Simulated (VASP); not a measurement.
Wanted: the native input for a VASP 6.6.1 run.

| Quantity | Value |
| --- | --- |
| Task | single point |
| Functional | PBE-based screened hybrid with 40 % exact exchange |
| Potentials or basis | VASP PAW PBE potentials, release 64 (N, B) |
| Cutoff | 520 eV |
| k mesh | 6 × 6 × 2 |
| Occupations | fermi-dirac, width 0.05 eV |
| Spin | no spin polarisation |
| Dipole correction | no |
| Grid for exact exchange (PRECFOCK) | Normal |
| Share of exact exchange | 0.4 |
| Further INCAR settings | ALGO = Normal; EDIFF = 1e-06; NBANDS = 16 |
| Screening parameter | 0.2 1/Å |

Crystal: BN.

```
N B
1.0
     2.49824    0.00000    0.00000
    -1.24912    2.16354    0.00000
     0.00000    0.00000    6.63570
N B
2 2
Direct
  0.66667 0.33333 0.25000
  0.33333 0.66667 0.75000
  0.66667 0.33333 0.75000
  0.33333 0.66667 0.25000
```

One way to write it, as run:

POSCAR

```
BN
1.0
    2.4982400000      0.0000000000      0.0000000000
   -1.2491200000      2.1635393048      0.0000000000
    0.0000000000      0.0000000000      6.6357000000
N B
2 2
Direct
    0.6666666667      0.3333333333      0.2500000000
    0.3333333333      0.6666666667      0.7500000000
    0.6666666667      0.3333333333      0.7500000000
    0.3333333333      0.6666666667      0.2500000000
```

INCAR.step1

```
  PREC = Accurate
  ENCUT = 520
  EDIFF = 1E-5
  ISMEAR = -1
  SIGMA = 0.05
  LREAL = False
  LASPH = True
  NELM = 60
  ALGO = Normal
  ISIF = 2
  LWAVE = True
  LCHARG = False
  GGA = PE
  NBANDS = 16
```

INCAR.step2

```
  PREC = Accurate
  ENCUT = 520
  EDIFF = 1E-6
  ISMEAR = -1
  SIGMA = 0.05
  LREAL = False
  LASPH = True
  NELM = 60
  ALGO = Normal
  ISIF = 2
  LWAVE = False
  LCHARG = False
  GGA = PE
  LHFCALC = True
  AEXX = 0.4
  HFSCREEN = 0.2
  PRECFOCK = Normal
  ISTART = 1
  NBANDS = 16
```

KPOINTS

```
regular mesh
0
Gamma
  6 6 2
```

Potentials or basis: VASP PAW PBE potentials, release 64 (N, B).

Launch:

```console
$ cat potpaw_PBE.64/N/POTCAR potpaw_PBE.64/B/POTCAR > POTCAR
$ cp INCAR.step1 INCAR
$ mpirun -np 1 vasp_std > vasp.out
$ cp INCAR.step2 INCAR
$ mpirun -np 1 vasp_std > vasp.out
```

Results of the run:

| Quantity | Value |
| --- | --- |
| Pressure | -2.5 GPa |
| Band gap on the k mesh | 6.46 eV (least direct gap 6.97 eV) |

Caveat: the k points lie up to 0.48 Å⁻¹ apart; the PAW data sets were made with another functional, which shifts forces and pressure a little.

Wall time 3.5 min on 1 thread of Intel(R) Xeon(R) Platinum 8488C (Sapphire Rapids), with other jobs on the host, peak memory 0.25 GiB.
